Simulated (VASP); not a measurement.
# C (P6_3/mmc) in VASP: further runs

C is run at these levels: PBE; tasks: single point.

Program: VASP 6.6.1. These are calculated values, not measurements. Logs are shortened: lines on timing, memory, paths and dates and some standing lists are left out, and cuts for length are marked.

### 1 The cell of the first run

It takes space group P6_3/mmc (No. 194, hexagonal). Conventional cell: a = 2.467 Å, b = 2.467 Å, c = 8.527 Å, α = 90.00°, β = 90.00°, γ = 120.00°. C (site symmetry -6m2) has 3 C at 1.42 Å within 1.9 Å. C (site symmetry -6m2) has 3 C at 1.42 Å within 1.9 Å.

### 2 Single point, PBE

INCAR

```
PREC     = Accurate       # precision mode
ENCUT    = 600            # plane-wave cutoff, eV
EDIFF    = 1E-6           # SCF threshold, eV
ISMEAR   = -1             # smearing method
SIGMA    = 0.05           # smearing width, eV
LREAL    = F              # projectors in reciprocal space
LASPH    = T              # aspherical terms in the spheres
NELM     = 120            # most SCF steps
ALGO     = Normal         # electronic algorithm
ISIF     = 2              # what is computed and relaxed
LWAVE    = F              # write WAVECAR
LCHARG   = T              # write CHGCAR
GGA      = PE             # functional
LELF     = T              # ELF
LVHAR    = T            
NBANDS   = 16             # bands
GGA_COMPAT= F
```

KPOINTS

```
Automatic mesh
0
Gamma
  5 5 2
```

POSCAR

```
C
1.0
    2.4665665061      0.0000000000      0.0000000000
   -1.2332832531      2.1361092544      0.0000000000
    0.0000000000      0.0000000000      8.5267424969
C
4
Direct
    1.0000000000      1.0000000000      0.2500000000
    0.0000000000      0.0000000000      0.7500000000
    0.3333333333      0.6666666667      0.2500000000
    0.6666666667      0.3333333333      0.7500000000
```

Potentials or basis: VASP PAW PBE potentials, release 64 (C).

Run with:

```console
> cat potpaw_PBE.64/C/POTCAR > POTCAR
> mpirun -np 1 vasp_std > vasp.out
```

OUTCAR:

```text
PREC = Accurate
   ENCUT = 600
   EDIFF = 1E-6
   ISMEAR = -1
   LREAL = F
   LASPH = T
   NELM = 120
   ISIF = 2
   GGA = PE

 ion  position               nearest neighbor table
   1  0.000  0.000  0.250-   3 1.42   3 1.42   3 1.42
   2  0.000  0.000  0.750-   4 1.42   4 1.42   4 1.42
   3  0.333  0.667  0.250-   1 1.42   1 1.42   1 1.42
   4  0.667  0.333  0.750-   2 1.42   2 1.42   2 1.42

  LATTYP: Found a hexagonal cell.
 ALAT       =     2.4665665061
 C/A-ratio  =     3.4569278695

  Lattice vectors:

 A1 = (   2.4665665061,   0.0000000000,   0.0000000000)
 A2 = (  -1.2332832531,   2.1361092544,   0.0000000000)
 A3 = (   0.0000000000,   0.0000000000,   8.5267424969)

Analysis of symmetry for initial positions (statically):
=====================================================================
 Subroutine PRICEL returns:
 Original cell was already a primitive cell.

 Routine SETGRP: Setting up the symmetry group for a
 hexagonal supercell.

 Subroutine GETGRP returns: Found 24 space group operations
 (whereof 12 operations were pure point group operations)
 out of a pool of 24 trial point group operations.

The static configuration has the point symmetry D_3d.
 The point group associated with its full space group is D_6h.

Analysis of symmetry for dynamics (positions and initial velocities):
=====================================================================
 Subroutine PRICEL returns:
 Original cell was already a primitive cell.

 Routine SETGRP: Setting up the symmetry group for a
 hexagonal supercell.

 Subroutine GETGRP returns: Found 24 space group operations
 (whereof 12 operations were pure point group operations)
 out of a pool of 24 trial point group operations.

The dynamic configuration has the point symmetry D_3d.
 The point group associated with its full space group is D_6h.

 Subroutine INISYM returns: Found 24 space group operations
 (whereof 12 operations are pure point group operations),
 and found     1 'primitive' translations

----------------------------------------------------------------------------------------

                                     Primitive cell

  volume of cell :      44.9262

  direct lattice vectors                    reciprocal lattice vectors
     2.466566506  0.000000000  0.000000000     0.405421868  0.234070425  0.000000000
    -1.233283253  2.136109254  0.000000000     0.000000000  0.468140849  0.000000000
     0.000000000  0.000000000  8.526742497     0.000000000  0.000000000  0.117278081

  length of vectors
     2.466566506  2.466566506  8.526742497     0.468140849  0.468140849  0.117278081

  position of ions in fractional coordinates (direct lattice)
     0.000000000  0.000000000  0.250000000
     0.000000000  0.000000000  0.750000000
     0.333333333  0.666666667  0.250000000
     0.666666667  0.333333333  0.750000000

  ion indices of the primitive-cell ions
   primitive index   ion index
                 1           1
                 2           2
                 3           3
                 4           4

----------------------------------------------------------------------------------------

 KPOINTS: Automatic mesh

Automatic generation of k-mesh.
 Grid dimensions read from file:
 generate k-points for:    5    5    2

 Generating k-lattice:

  Cartesian coordinates                     Fractional coordinates (reciprocal lattice)
     0.081084374  0.046814085  0.000000000     0.200000000  0.000000000  0.000000000
     0.000000000  0.093628170  0.000000000     0.000000000  0.200000000  0.000000000
     0.000000000  0.000000000  0.058639041     0.000000000  0.000000000  0.500000000

  Length of vectors
     0.093628170  0.093628170  0.058639041

  Shift w.r.t. Gamma in fractional coordinates (k-lattice)
     0.000000000  0.000000000  0.000000000

 Subroutine IBZKPT returns following result:
 ===========================================

 Found     10 irreducible k-points:

 Following reciprocal coordinates:
            Coordinates               Weight
  0.000000  0.000000  0.000000      1.000000
  0.200000  0.000000  0.000000      6.000000
  0.400000  0.000000  0.000000      6.000000
  0.200000  0.200000  0.000000      6.000000
  0.400000  0.200000  0.000000      6.000000
  0.000000  0.000000  0.500000      1.000000
  0.200000  0.000000  0.500000      6.000000
  0.400000  0.000000  0.500000      6.000000
  0.200000  0.200000  0.500000      6.000000
  0.400000  0.200000  0.500000      6.000000
   k-points           NKPTS =     10   k-points in BZ     NKDIM =     10   number of bands    NBANDS=     16
   number of dos      NEDOS =    301   number of ions     NIONS =      4
   total plane-waves  NPLWV =  28000
   dimension x,y,z NGX =    20 NGY =   20 NGZ =   70
   dimension x,y,z NGXF=    40 NGYF=   40 NGZF=  140
   ions per type =               4
   NGX,Y,Z   is equivalent  to a cutoff of  13.48, 13.48, 13.65 a.u.
   NGXF,Y,Z  is equivalent  to a cutoff of  26.96, 26.96, 27.30 a.u.
 SYSTEM =  unknown system
   PREC   = accura    normal or accurate (medium, high low for compatibility)
   ISTART =      0    job   : 0-new  1-cont  2-samecut
   ICHARG =      2    charge: 1-file 2-atom 10-const
   ISPIN  =      1    spin polarized calculation?
   LNONCOLLINEAR =      F non collinear calculations
   LSORBIT =      F    spin-orbit coupling
   LASPH  =      T    aspherical Exc in radial PAW
   ENCUT  =  600.0 eV  44.10 Ry    6.64 a.u.   4.93  4.93 17.03*2*pi/ulx,y,z
   NELM   =    120;   NELMIN=  2; NELMDL= -5     # of ELM steps
   EDIFF  = 0.1E-05   stopping-criterion for ELM
   LREAL  =      F    real-space projection
   EDIFFG = 0.1E-04   stopping-criterion for IOM
   NSW    =      0    number of steps for IOM
   IBRION =     -1    ionic relax: 0-MD 1-quasi-New 2-CG
   NFREE  =      0    steps in history (QN), initial steepest desc. (CG)
   ISIF   =      2    stress and relaxation
   ISYM   =      2    0-nonsym 1-usesym 2-fastsym
   POTIM  = 0.5000    time-step for ionic-motion
   TEBEG  =    0.0;   TEEND  =   0.0 temperature during run
   PSTRESS=    0.0 pullay stress
   NELECT =      16.0000    total number of electrons
   NUPDOWN=      -1.0000    fix difference up-down
   EMIN   =  10.00;   EMAX   =-10.00  energy-range for DOS
   EFERMI =   0.00;   METHOD = LEGACY
   ISMEAR =    -1;   SIGMA  =   0.05  broadening in eV -4-tet -1-fermi 0-gaus
   EFERMI_NEDOS =   21; number of points for ismear=-14 and -15
   IALGO  =     38    algorithm
   IMIX   =      4    mixing-type and parameters
     AMIX     =   0.40;   BMIX     =  1.00
     AMIX_MAG =   1.60;   BMIX_MAG =  1.00
  volume/ion in A,a.u.               =      11.23        75.79
  Fermi-wavevector in a.u.,A,eV,Ry     =   1.160419  2.192875 18.321243  1.346573
  Thomas-Fermi vector in A             =   2.297002
   LORBIT       =      0    0 simple, 1 ext, 2 COOP (PROOUT), +10 PAW based schemes
   GGA     = PE    functional components
   LHFCALC =     F    Hartree Fock is set to
   AEXX    =    0.0000 exact exchange contribution
   IVDW    =     0    specifies the selected vdW correction
   LEPSILON=     F    determine dielectric tensor
   LRPA    =     F    only Hartree local field effects (RPA)
 non-spin polarized calculation
  energy-cutoff  :      600.00
  volume of cell :       44.93
 maximum number of plane-waves:      1517
 NGX is ok and might be reduce to    20

 number of electron      16.0000001 magnetization

 Free energy of the ion-electron system (eV)
  ---------------------------------------------------
  ext. energy  EPLUGINS =         0.00000000
  ---------------------------------------------------
  free energy    TOTEN  =       -36.86744867 eV

  energy without entropy =      -36.86744867  energy(sigma->0) =      -36.86744867

 E-fermi :   2.4940     XC(G=0):  -8.7189

 val. band max:        1.3648373518   @ k =   0.4000   0.2000   0.0000
 cond. band min:       4.0656042816   @ k =   0.4000   0.2000   0.0000
 fundamental gap:      2.7007669298
 Fermi energy:         2.4940129336

 k-point     1 :       0.0000    0.0000    0.0000
  band No.  band energies     occupation
      1     -16.7329      2.00000
      2     -16.6971      2.00000
      3      -5.0494      2.00000
      4      -4.5662      2.00000
      5      -0.2426      2.00000
      6      -0.2426      2.00000
[... 8 lines left out ...]
     15      13.2229      0.00000
     16      14.2043      0.00000

 k-point     2 :       0.2000    0.0000    0.0000
  band No.  band energies     occupation
      1     -15.7911      2.00000
      2     -15.7579      2.00000
      3      -3.9225      2.00000
      4      -3.4649      2.00000
      5      -3.3432      2.00000
      6      -3.3369      2.00000
[... 8 lines left out ...]
     15      14.3805      0.00000
     16      14.5915      0.00000

 k-point     3 :       0.4000    0.0000    0.0000
  band No.  band energies     occupation
      1     -13.0471      2.00000
      2     -13.0216      2.00000
      3      -8.5364      2.00000
      4      -8.5206      2.00000
      5      -3.3867      2.00000
      6      -3.3829      2.00000
[... 8 lines left out ...]
     15      16.4313      0.00000
     16      17.4579      0.00000

 k-point     4 :       0.2000    0.2000    0.0000
  band No.  band energies     occupation
      1     -13.9453      2.00000
      2     -13.9173      2.00000
      3      -6.1452      2.00000
      4      -6.1396      2.00000
      5      -4.6660      2.00000
      6      -4.6617      2.00000
[... 8 lines left out ...]
     15      14.7422      0.00000
     16      14.8082      0.00000
[... 58 lines left out ...]
 k-point     8 :       0.4000    0.0000    0.5000
  band No.  band energies     occupation
      1     -13.0344      2.00000
      2     -13.0344      2.00000
      3      -8.5286      2.00000
      4      -8.5286      2.00000
      5      -3.3849      2.00000
      6      -3.3849      2.00000
[... 8 lines left out ...]
     15      17.1101      0.00000
     16      17.1101      0.00000

 k-point     9 :       0.2000    0.2000    0.5000
  band No.  band energies     occupation
      1     -13.9314      2.00000
      2     -13.9314      2.00000
      3      -6.1424      2.00000
      4      -6.1424      2.00000
      5      -4.6639      2.00000
      6      -4.6639      2.00000
[... 8 lines left out ...]
     15      14.7684      0.00000
     16      14.7684      0.00000

 k-point    10 :       0.4000    0.2000    0.5000
  band No.  band energies     occupation
      1     -10.8702      2.00000
      2     -10.8702      2.00000
      3      -9.8794      2.00000
      4      -9.8794      2.00000
      5      -6.0410      2.00000
      6      -6.0410      2.00000
[... 8 lines left out ...]
     15      15.3502      0.00000
     16      15.3502      0.00000

------------------------ aborting loop because EDIFF is reached ----------------------------------------

  FORCE on cell =-STRESS in cart. coord.  units (eV):
  Direction    XX          YY          ZZ          XY          YZ          ZX
  --------------------------------------------------------------------------------------
  -------------------------------------------------------------------------------------
  Total        0.1124327      0.1124327     -0.0678663     -0.0000000      0.0000000      0.0000000
  in kB        4.0096248      4.0096248     -2.4202796     -0.0000000      0.0000000      0.0000000
  external PRESSURE =       1.8663233 kB  Pullay stress =       0.0000000 kB

 VOLUME and BASIS-vectors are now :
 -----------------------------------------------------------------------------
  energy-cutoff  :      600.00
  volume of cell :       44.93
      direct lattice vectors                 reciprocal lattice vectors
     2.466566506  0.000000000  0.000000000     0.405421868  0.234070425  0.000000000
    -1.233283253  2.136109254  0.000000000     0.000000000  0.468140849  0.000000000
     0.000000000  0.000000000  8.526742497     0.000000000  0.000000000  0.117278081

 POSITION                                       TOTAL-FORCE (eV/Angst)
 -----------------------------------------------------------------------------------
      0.00000      0.00000      2.13169        -0.000000      0.000000      0.000000
      0.00000      0.00000      6.39506         0.000000      0.000000      0.000000
     -0.00000      1.42407      2.13169         0.000000      0.000000     -0.000000
      1.23328      0.71204      6.39506        -0.000000     -0.000000     -0.000000
 -----------------------------------------------------------------------------------
    total drift:                                0.000000      0.000000      0.000000

  FREE ENERGIE OF THE ION-ELECTRON SYSTEM (eV)
  ---------------------------------------------------
  free  energy   TOTEN  =       -36.8674486693 eV

  energy  without entropy=      -36.8674486692  energy(sigma->0) =      -36.86744867
```

Run time: 10 s. Hardware: 1 thread of Intel Xeon (Emerald Rapids), shared host; peak memory 0.16 GiB.

Results:

```
Free energy : -36.8674 eV
Pressure    : 0.2 GPa
```

Stress tensor (GPa, compression positive):
```
 0.40  0.00  0.00
 0.00  0.40  0.00
 0.00  0.00 -0.24
```

Caveat: the k points lie up to 0.59 Å⁻¹ apart; this functional lacks dispersion, which binds layers or chains, so the pressure and a relaxed spacing across them are unreliable.

[end of part 1 of 3]
